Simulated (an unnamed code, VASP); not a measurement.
## NbAgSe2O7 in VASP and in the unnamed code

```
CELL_PARAMETERS angstrom
5.40650 -3.89600 0.00000
5.40650 3.89600 0.00000
0.00000 0.00000 7.36300
ATOMIC_POSITIONS crystal
Nb 0.00000 0.00000 0.50000
Nb 0.00000 0.00000 0.00000
Ag 0.50000 0.50000 0.00000
Ag 0.50000 0.50000 0.50000
Se 0.52405 0.05340 0.25000
Se 0.47595 0.94660 0.75000
Se 0.05340 0.52405 0.75000
Se 0.94660 0.47595 0.25000
O 0.39391 0.31528 0.25000
O 0.60609 0.68472 0.75000
O 0.31528 0.39391 0.75000
O 0.68472 0.60609 0.25000
O 0.69763 0.03983 0.43526
O 0.30237 0.96017 0.93526
O 0.03983 0.69763 0.56474
O 0.96017 0.30237 0.06474
O 0.30237 0.96017 0.56474
O 0.69763 0.03983 0.06474
O 0.96017 0.30237 0.43526
O 0.03983 0.69763 0.93526
O 0.92020 0.07980 0.75000
O 0.07980 0.92020 0.25000
```

Alike in both runs: task electric field gradients; functional PBE; k mesh 4 × 4 × 3; occupations tetrahedron; no spin polarisation.

|  | VASP | unnamed code |
| --- | --- | --- |
| version | VASP 6.6.1 | unnamed code |
| potentials or method | VASP PAW PBE potentials, release 64 (Nb_sv, Ag, Se, O) | plane-wave PAW, scalar-relativistic |
| plane-wave cutoff (eV) | 520 | 420 |
| valence electrons in the cell | 156 | 212 |

```tsv
	VASP	unnamed code	unnamed code less VASP
gap on the k mesh at the Fermi level (eV)	1.55	1.56	+0.010
pressure (GPa)	2.6	2.3	-0.36
traceless stress, the component that is largest in VASP (GPa)	-0.66	-0.60	+0.062
rms of the force components (eV/Å)	0.101	0.008	-0.0929
size of Vzz on the site where it differs most (V/Å²)	340.2	350.3	+10.10
```

Atom by atom the forces differ by 0.106 eV/Å (rms over components). VASP's potentials hold 156 valence electrons a cell and the unnamed code's 212, so a difference there can come from the potentials and not from the codes. The unnamed code's warnings: band table not solved further, tetrahedron derivatives may miss energy slope.

How long it took:

|  | VASP | unnamed code |
| --- | --- | --- |
| wall time | not given | 74 s |
| run on | 1 core | 1 thread |
| processor | Intel Xeon Platinum 8259CL (Skylake/Cascade Lake) | AMD EPYC 7R43 (Zen 3) |
| launch command | `mpirun -np 1 vasp_std > vasp.out` | `dft run input.yaml --threads 1 --pin off --max-ram 3072MiB --backend cpu --events-out ev --progress --plain --runs-dir out` |

Each run was timed once on a host shared with other jobs, which can slow it. A time includes anything else that the run computed. The unnamed code was a development build.
